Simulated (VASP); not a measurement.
Runs of VASP 6.6.1 on Se. The structure is that of space group Pm-3m (No. 221), or close to it. The cells are those of the table. 

```tsv
task	cell	k mesh for the DOS	occupations for the DOS	gap on the mesh (eV)	pressure (GPa)
single point	a = 2.793 Å, 1 atom	-	-	none	3.2
single point	a = 2.812 Å, 1 atom	-	-	none	(a)
single point	a = 2.868 Å, 1 atom	-	-	none	-2.5
single point	a = 2.850 Å, 1 atom	-	-	none	-1.3
```

Alike in all rows: level PBE; potentials or basis VASP PAW PBE potentials, release 64 (Se); no spin polarisation; k mesh 17 × 17 × 17; cutoff (eV) 520; smearing fermi-dirac 0.05 eV.

Task: Fill in the values left out.

Result: (a) 1.5.

A k mesh can miss the band edges, and the runs leave out spin-orbit coupling on Se.

A gap of «none» marks levels without a gap at the run's occupations.

Run times: 4 timed runs behind this (PBE single point) took 16 to 17 s of wall time each, on one MPI rank of AMD EPYC 9R45 (Zen 5). Launch command: `mpirun -np 1 vasp_std > vasp.out`. The hosts were shared with other jobs.
